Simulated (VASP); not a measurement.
## Ag: single point with LDA

System: Ag, a slab with vacuum.

```xyz
6
Lattice="2.9300 0.0000 0.0000 -1.4650 2.5375 0.0000 0.0000 0.0000 26.9750" Properties=species:S:1:pos:R:3 pbc="T T T"
Ag    1.4650    0.8458    7.5000
Ag    0.0000    1.6916    9.8950
Ag    1.4650    0.8458   12.2900
Ag    0.0000    1.6916   14.6850
Ag    1.4650    0.8458   17.0800
Ag    0.0000    1.6916   19.4750
```

```yaml
Program: VASP 6.6.1
Task: single point
Functional: LDA
Potentials_or_basis: VASP PAW LDA potentials, release 64 (Ag)
Cutoff: 520 eV
k_mesh: 10 × 10 × 1
Occupations: fermi-dirac, width 0.05 eV
Spin: no spin polarisation
Dipole_correction: yes
k_mesh_for_the_DOS: 15 × 15 × 1
Occupations_for_the_DOS: tetrahedron
Further_INCAR_settings: ALGO = Normal; EDIFF = 1e-06; NBANDS = 42
```

The valence electrons inside the program's atomic spheres are Ag 9.79, 9.83, 9.82 (each value once).

Levels at points of the mesh, in eV from the Fermi level:
```csv
k point,band 30,band 31,band 32,band 33,band 34,band 35,band 36,band 37,band 38,band 39
"(0.00, 0.00, 0.00)",-3.18,-3.08,-3.08,-3.03,-3.03,-2.27,-0.53,0.15,4.08,4.45
```

Wall time 6.8 min on 1 thread of Intel(R) Xeon(R) 6975P-C (Granite Rapids), with other jobs on the host, peak memory 0.32 GiB.
